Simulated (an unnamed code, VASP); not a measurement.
## Two plane-wave programs on MoSe

```
Mo Se
1.0
     0.00000    3.11083    3.11083
     3.11083    0.00000    3.11083
     3.11083    3.11083    0.00000
Mo Se
1 1
Cartesian
  0.0000 0.0000 0.0000
  1.5554 1.5554 1.5554
```

Alike in both runs: task single point; functional r2SCAN; k mesh 12 × 12 × 12; occupations gaussian, width 0.1 eV; no spin polarisation; Hubbard terms Mo d U = 4.38 eV.

|  | VASP | unnamed code |
| --- | --- | --- |
| version | VASP 6.6.1 | unnamed code |
| potentials or method | VASP PAW PBE potentials, release 64 (Mo_sv, Se) | scalar-relativistic, plane waves, PAW |
| plane-wave cutoff (eV) | 520 | 500 |
| valence electrons in the cell | 20 | 30 |

The unnamed code gave:

| Quantity | Value |
| --- | --- |
| gap on the k mesh at the Fermi level (eV) | 1.78 |
| least direct gap on the mesh (eV) | 1.84 |
| pressure (GPa) | -5.2 |

**Question.** Estimate VASP's values.

**Answer.** gap on the k mesh at the Fermi level (eV): 0.90; least direct gap on the mesh (eV): 0.91; pressure (GPa): -5.1.

VASP's potentials were made for PBE, not for r2SCAN. The programs project onto different local orbitals, so the same U acts differently, and such runs can settle in different states. VASP's potentials hold 20 valence electrons a cell and the unnamed code's 30, so a difference there can come from the potentials and not from the codes.

Time and hardware:

|  | VASP | unnamed code |
| --- | --- | --- |
| wall time | not given | 30 s |
| run on | 1 core | 1 thread |
| processor | Intel Xeon 6975P-C (Granite Rapids) | Arm Neoverse V1 |
| launch command | `mpirun -np 1 vasp_std > vasp.out` | `dft run input.yaml --threads 1 --pin off --max-ram 2560MiB --backend cpu --events-out ev --progress --plain --runs-dir out` |

Each run was timed once on a host shared with other jobs, which can slow it. A time includes anything else that the run computed. The unnamed code was a development build. These times show the scale of the cost.
